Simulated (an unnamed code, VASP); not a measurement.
## Two plane-wave programs on PbF2

INCAR

```
PREC     = Accurate       # precision mode
ENCUT    = 520            # plane-wave cutoff, eV
EDIFF    = 1E-6           # SCF threshold, eV
ISMEAR   = 0              # smearing method
SIGMA    = 0.02           # smearing width, eV
LREAL    = False          # projectors in reciprocal space
LASPH    = True           # aspherical terms in the spheres
NELM     = 100            # most SCF steps
ALGO     = Normal         # electronic algorithm
ISIF     = 2              # what is computed and relaxed
LWAVE    = False          # write WAVECAR
LCHARG   = False          # write CHGCAR
GGA      = PE             # functional
NBANDS   = 21             # bands
```

The input KPOINTS:

```
Automatic mesh
0
Gamma
  8 8 8
```

POSCAR

```
PbF2
1.0
    0.0000000000      3.0000716065      3.0000716065
    3.0000716065      0.0000000000      3.0000716065
    3.0000716065      3.0000716065      0.0000000000
Pb F
1 2
Direct
    0.0000000000      0.0000000000      0.0000000000
    0.2500000000      0.2500000000      0.2500000000
    0.7500000000      0.7500000000      0.7500000000
```

Input for the unnamed code:

```yaml
crystal:
  lattice:
    - [0.0, 3.0000716065, 3.0000716065]
    - [3.0000716065, 0.0, 3.0000716065]
    - [3.0000716065, 3.0000716065, 0.0]
  atoms:
    - { symbol: Pb, position: [0.0, 0.0, 0.0] }
    - { symbol: F, position: [0.25, 0.25, 0.25] }
    - { symbol: F, position: [0.75, 0.75, 0.75] }
basis:
  ecutwfc: 420
kpoints:
  mp_grid: { grid: [8, 8, 8] }
  band_path: { path: [VBM, CBM], npoints: 2 }
hamiltonian:
  xc: pbe
scf:
  occupations: { method: gaussian, width: 0.02 }
output:
  forces: true
  stress: true
  eigenvalues: true
```

Alike in both runs: task single point; functional PBE; k mesh 8 × 8 × 8; occupations gaussian, width 0.02 eV; no spin polarisation.

```csv
,VASP,unnamed code
version,VASP 6.6.1,unnamed code
potentials or method,"VASP PAW PBE potentials, release 64 (Pb_d, F)","scalar-relativistic, plane waves, PAW"
plane-wave cutoff (eV),520,420
valence electrons in the cell,28,28
```

```tsv
	VASP	unnamed code	unnamed code less VASP
gap on the k mesh at the Fermi level (eV)	4.42	4.42	+0.003
least direct gap on the mesh (eV)	4.56	4.56	+0.002
pressure (GPa)	-0.2	0.0	+0.21
```

Spin-orbit coupling is off throughout.

Time and hardware:

- unnamed code: 2.4 s of wall time on 2 threads of an Arm Neoverse V1, started by `dft run input.yaml --threads 2 --pin off --max-ram 5632MiB --backend cpu --events-out ev --progress --plain --runs-dir out`.

Each time is that of a single run on a host shared with other jobs, which can slow it. A run may also have computed things that aren't shown. The unnamed code was a development build.
